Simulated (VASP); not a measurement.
Input of a VASP 6.6.1 run:

File INCAR:

```
SYSTEM = BP
ALGO = Normal
DIPOL = 0.5 0.5 0.500
EDIFF = 1E-6
ENCUT = 420
GGA = PE
GGA_COMPAT = .False.
IDIPOL = 3
ISIF = 2
ISMEAR = 0
LASPH = .True.
LCHARG = .False.
LDIPOL = .True.
LREAL = .False.
LWAVE = .False.
NBANDS = 11
NELM = 120
NELMDL = -8
PREC = Accurate
SIGMA = 0.02
```

Contents of KPOINTS:

```
k-points
0
Gamma
  12 12 1
  0 0 0
```

The input POSCAR:

```
BP
1.0
    3.0970000000      0.0000000000      0.0000000000
   -1.5485000000      2.6820806755      0.0000000000
    0.0000000000      0.0000000000     28.0000000000
B P
1 1
Direct
    0.3333333333      0.6666666667      0.5025535714
    0.6666666667      0.3333333333      0.4974464286
```

Potentials or basis: VASP PAW PBE potentials, release 64 (B, P).

Launch:

```console
$ cat potpaw_PBE.64/B/POTCAR potpaw_PBE.64/P/POTCAR > POTCAR
$ mpirun -np 1 vasp_std > vasp.out
```

Q: Predict the band gap on the k mesh.

A: 0.83 eV.

Q: Estimate the largest force.

A: 0.269 eV/Å.

Forces in eV/Å, atoms in the order of the input:
```
B    0.000  0.000 -0.269
P    0.000  0.000  0.269
```

Cost: the PBE single point behind this (2 atoms in its input) took 2.4 min on one MPI rank of Intel Xeon 8259CL. The host was shared with other jobs, which can slow a run.
